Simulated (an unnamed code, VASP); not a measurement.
# MnO in VASP and in the unnamed code

```
Mn O
1.0
     0.00000    2.38093    2.38093
     2.38093    0.00000    2.38093
     2.38093    2.38093    0.00000
Mn O
1 1
Direct
  0.00000 0.00000 0.00000
  0.25000 0.25000 0.25000
```

Alike in both runs: task single point; functional PBE; k mesh 7 × 7 × 7; collinear spin.

|  | VASP | unnamed code |
| --- | --- | --- |
| version | VASP 6.6.1 | unnamed code |
| potentials or method | VASP PAW PBE potentials, release 64 (Mn_pv, O), cutoff 600 eV | PAW plane waves |
| occupations | fermi-dirac, width 0.1 eV | fermi-dirac |
| valence electrons in the cell | 19 | 21 |

The unnamed code gave:

```
gap on the k mesh at the Fermi level (eV)                     : none
pressure (GPa)                                                : 2.1
net moment per atom (μB)                                      : 2.47
size of the moment on the site where the two differ most (μB) : 3.92
```

Task: Which values does VASP return?

Result: gap on the k mesh at the Fermi level (eV): none; pressure (GPa): 2.4; net moment per atom (μB): 2.47; size of the moment on the site where the two differ most (μB): 4.38.

Site moments also hang on the region over which each program counts them. A gap of «none» marks a metal or a gap that the smearing closes. VASP's potentials hold 19 valence electrons a cell and the unnamed code's 21, so a difference there can come from the potentials and not from the codes.

Run times:

- unnamed code: 2.9 s of wall time on 1 thread of an Arm Neoverse V2, started by `dft run input.yaml --threads 1 --pin off --max-ram 2560MiB --backend cpu --events-out ev --progress --plain --runs-dir out`.

Each time is that of a single run on a shared host, so it is rough. A run may also have computed things that aren't shown. The unnamed code was a development build.
